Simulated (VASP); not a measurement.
Set up this calculation in VASP 6.6.1, as the native input.

| Quantity | Value |
| --- | --- |
| Task | single point |
| Functional | PBEsol |
| Potentials or basis | VASP PAW PBE potentials, release 64 (Hf_pv, Sb, Pb_d) |
| Cutoff | 500 eV |
| k mesh | 6 × 6 × 6 |
| Occupations | fermi-dirac, width 0.03 eV |
| Spin | no spin polarisation |
| Dipole correction | no |
| Further INCAR settings | ALGO = Normal; EDIFF = 1e-06; NBANDS = 36 |

The structure of Hf2Sb4Pb lies in POSCAR:

```
Hf2Sb4Pb
1.0
    1.9350421843      1.1171971260     14.2799941752
   -1.9350421843      1.1171971260     14.2799941752
    0.0000000000     -2.2343942520     14.2799941752
Hf Sb Pb
2 4 1
Direct
    0.4270900640      0.4270900640      0.4270900640
    0.5729099360      0.5729099360      0.5729099360
    0.1376085834      0.1376085834      0.1376085834
    0.2814220727      0.2814220727      0.2814220727
    0.7185779273      0.7185779273      0.7185779273
    0.8623914166      0.8623914166      0.8623914166
    0.0000000000      0.0000000000      0.0000000000
```

The input as run:

INCAR

```
SYSTEM = Hf2Sb4Pb
PREC = Accurate
ENCUT = 500
EDIFF = 1E-6
ISMEAR = -1
SIGMA = 0.03
LREAL = .FALSE.
LASPH = .TRUE.
NELM = 120
ALGO = Normal
ISIF = 2
LWAVE = .FALSE.
LCHARG = .FALSE.
GGA = PS
NBANDS = 36
GGA_COMPAT = .FALSE.
```

KPOINTS

```
Automatic mesh
0
G
  6 6 6
  0 0 0
```

Potentials or basis: VASP PAW PBE potentials, release 64 (Hf_pv, Sb, Pb_d).

Run with:

```bash
$ cat potpaw_PBE.64/Hf_pv/POTCAR potpaw_PBE.64/Sb/POTCAR potpaw_PBE.64/Pb_d/POTCAR > POTCAR
$ mpirun -np 1 vasp_std > vasp.out
```

Results of the run:

- Pressure: -0.1 GPa
- Largest force: 0.007 eV/Å
- Band gap on the k mesh: zero (bands 27 and 28 overlap by 2.27 eV)

Caveat: the PAW data sets were made with another functional, which shifts forces and pressure a little; spin-orbit coupling is left out, which moves the levels of the heavy elements.

It took 43 min on 1 thread of Intel(R) Xeon(R) 6975P-C (Granite Rapids), with other jobs on the host, peak memory 2 GiB.
